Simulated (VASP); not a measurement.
Input of a VASP 6.6.1 run:

The input INCAR:

```
  PREC = Accurate
  ENCUT = 500
  EDIFF = 1E-6
  ISMEAR = 0
  SIGMA = 0.01
  LREAL = F
  LASPH = T
  NELM = 120
  ALGO = Normal
  ISIF = 2
  LWAVE = F
  LCHARG = F
  GGA = PE
  NBANDS = 11
  GGA_COMPAT = F
```

KPOINTS

```
Automatic mesh
0
Gamma
  4 4 4
```

File POSCAR:

```
AlAs
1.0
    0.0000000000      2.7428411000      2.7428411000
    2.7428411000      0.0000000000      2.7428411000
    2.7428411000      2.7428411000      0.0000000000
Al As
1 1
Direct
    0.0000000000      0.0000000000      0.0000000000
    0.2500000000      0.2500000000      0.2500000000
```

Potentials or basis: VASP PAW PBE potentials, release 64 (Al, As).

Run with:

```sh
$ cat potpaw_PBE.64/Al/POTCAR potpaw_PBE.64/As/POTCAR > POTCAR
$ mpirun -np 1 vasp_std > vasp.out
```

(1) Predict the pressure.

(2) Estimate the band gap on the k mesh.

Answers

(1) 12.3 GPa.

(2) 1.23 eV, indirect (least direct gap 2.83 eV).

Caveat: the k points lie up to 0.50 Å⁻¹ apart.

Time and hardware: the PBE single point behind this (2 atoms in its input) needed 5.8 s of wall time on one MPI rank of Intel Xeon 6975P-C. The host was shared with other jobs, which can slow a run.
